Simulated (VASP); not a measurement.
Write the native input for VASP 6.6.1 that does the following.

- Task: single point
- Functional: PBE
- Potentials or basis: VASP PAW PBE potentials, release 64 (Cr_pv, Br)
- Cutoff: 500 eV
- k mesh: 5 × 5 × 3
- Occupations: gaussian, width 0.1 eV
- Spin: no spin polarisation
- Dipole correction: no
- Further INCAR settings: ALGO = Normal; EDIFF = 1e-06; NBANDS = 27

The structure of CrBr lies in POSCAR:

```
CrBr
1.0
    2.1302820000      3.2923050000      0.0000000000
    2.1302820000     -3.2923050000      0.0000000000
    1.3634250000      0.0000000000     -6.6421040000
Cr Br
2 2
Direct
    0.0000000000      0.0000000000      0.0000000000
    0.0000000000      0.0000000000      0.5000000000
    0.3200000000      0.6800000000      0.7500000000
    0.6800000000      0.3200000000      0.2500000000
```

These files were run (other wordings do the same):

INCAR

```
SYSTEM = CrBr
PREC = Accurate
ENCUT = 500
EDIFF = 1E-6
ISMEAR = 0
SIGMA = 0.1
LREAL = .FALSE.
LASPH = .TRUE.
NELM = 120
ALGO = Normal
ISIF = 2
LWAVE = .FALSE.
LCHARG = .FALSE.
GGA = PE
NBANDS = 27
GGA_COMPAT = .FALSE.
```

KPOINTS

```
regular mesh
0
G
  5 5 3
  0 0 0
```

Potentials or basis: VASP PAW PBE potentials, release 64 (Cr_pv, Br).

Run with:

```console
$ cat potpaw_PBE.64/Cr_pv/POTCAR potpaw_PBE.64/Br/POTCAR > POTCAR
$ mpirun -np 1 vasp_std > vasp.out
```

Results of the run:

| Item | Value |
| --- | --- |
| Pressure | -12.1 GPa |
| Largest force | 0.181 eV/Å |
| Band gap on the k mesh | zero (bands 19 and 20 overlap by 0.32 eV) |

Caveat: the stress differs along the axes, from -15 to -9 GPa; the run has no spin polarisation; semilocal functionals often make such compounds metallic where correlation or magnetic order opens a gap, which also shifts bond lengths.

It took 60 s on 1 thread of Intel(R) Xeon(R) Processor (Emerald Rapids) (shared host), peak memory 0.22 GiB.
